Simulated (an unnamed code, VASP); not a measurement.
**BeH2: VASP beside the unnamed code**

```
Be H
1.0
    -3.57995    3.57995    3.57995
     3.57995   -3.57995    3.57995
     3.57995    3.57995   -3.57995
Be H
6 12
Direct
  0.25000 0.75000 0.50000
  0.50000 0.75000 0.25000
  0.25000 0.50000 0.75000
  0.75000 0.25000 0.50000
  0.50000 0.25000 0.75000
  0.75000 0.50000 0.25000
  0.26647 0.71031 0.26647
  0.28969 0.55616 0.55616
  0.44384 0.00000 0.73353
  0.00000 0.73353 0.44384
  0.44384 0.73353 0.00000
  0.73353 0.00000 0.44384
  0.55616 0.55616 0.28969
  0.00000 0.44384 0.73353
  0.26647 0.26647 0.71031
  0.55616 0.28969 0.55616
  0.71031 0.26647 0.26647
  0.73353 0.44384 0.00000
```

Change from the starting cell: the structure that the rattled cell fell into.

Alike in both runs: task relaxation of cell and atoms; functional PBE; k mesh 6 × 6 × 6; occupations gaussian, width 0.02 eV; no spin polarisation.

|  | VASP | unnamed code |
| --- | --- | --- |
| version | VASP 6.6.1 | unnamed code |
| potentials or method | VASP PAW PBE potentials, release 64 (Be, H), cutoff 600 eV | scalar-relativistic, plane waves, PAW |
| valence electrons in the cell | 24 | 24 |

|  | VASP | unnamed code | unnamed code less VASP |
| --- | --- | --- | --- |
| gap on the k mesh at the Fermi level, each at its own relaxed structure (eV) | 5.29 | 5.31 | +0.016 |
| relaxed volume (Å³/atom) | 10.21 | 10.20 | -0.013 |
| relaxed cell length with the largest relative difference (Å) | 6.203 | 6.201 | -0.0027 |

The unnamed code's warnings: xc potential rough in thin density.

Run times:

|  | VASP | unnamed code |
| --- | --- | --- |
| wall time | not given | 17 s |
| run on | 1 core | 1 thread |
| processor | Intel Xeon Platinum 8488C (Sapphire Rapids) | Arm Neoverse V1 |
| launch command | `mpirun -np 1 vasp_std > vasp.out` | `dft run input.yaml --threads 1 --pin off --max-ram 2560MiB --backend cpu --events-out ev --progress --plain --runs-dir out` |

Each run was timed once on a shared host, so it is rough. The unnamed code's time covers its whole relaxation, of 2 steps. The unnamed code was a development build. These times show the scale of the cost.
